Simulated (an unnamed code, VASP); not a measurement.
**BP: VASP beside the unnamed code**

```
B P
1.0
    -0.08741    2.29432    2.29432
     2.29432   -0.08741    2.29432
     2.29432    2.29432   -0.08741
B P
1 1
Direct
  0.99886 0.99886 0.99886
  0.25114 0.25114 0.25114
```

Change from the starting cell: epitaxial_111 strain +5.0%.

Alike in both runs: task single point; functional HSE06; k mesh 6 × 6 × 6; no spin polarisation.

|  | VASP | unnamed code |
| --- | --- | --- |
| version | VASP 6.6.1 | unnamed code |
| potentials or method | VASP PAW PBE potentials, release 64 (B, P) | plane waves, PAW |
| plane-wave cutoff (eV) | 520 | 420 |
| occupations | gaussian, width 0.01 eV | fixed |
| valence electrons in the cell | 8 | 8 |

```tsv
	VASP	unnamed code	unnamed code less VASP
gap on the k mesh at the Fermi level (eV)	1.81	1.81	+0.006
pressure (GPa)	-14.2	-13.8	+0.42
traceless stress, the component that is largest in VASP (GPa)	6.22	6.22	+0.002
rms of the force components (eV/Å)	0.011	0.015	+0.0041
```

Atom by atom the forces differ by 0.004 eV/Å (rms over components). The unnamed code's warnings: stress exchange threshold loose, stress scf threshold loose.

How long it took:

- unnamed code: 82 s of wall time on 4 threads of an Intel Xeon at 2.5 GHz (Skylake/Cascade Lake), started by `dft run input.yaml --threads 4 --pin off --max-ram 4608MiB --backend cpu --events-out ev --progress --plain --runs-dir out`.

Each time is that of a single run on a shared host, so it is rough. A run may also have computed things that aren't shown. The unnamed code was a development build.
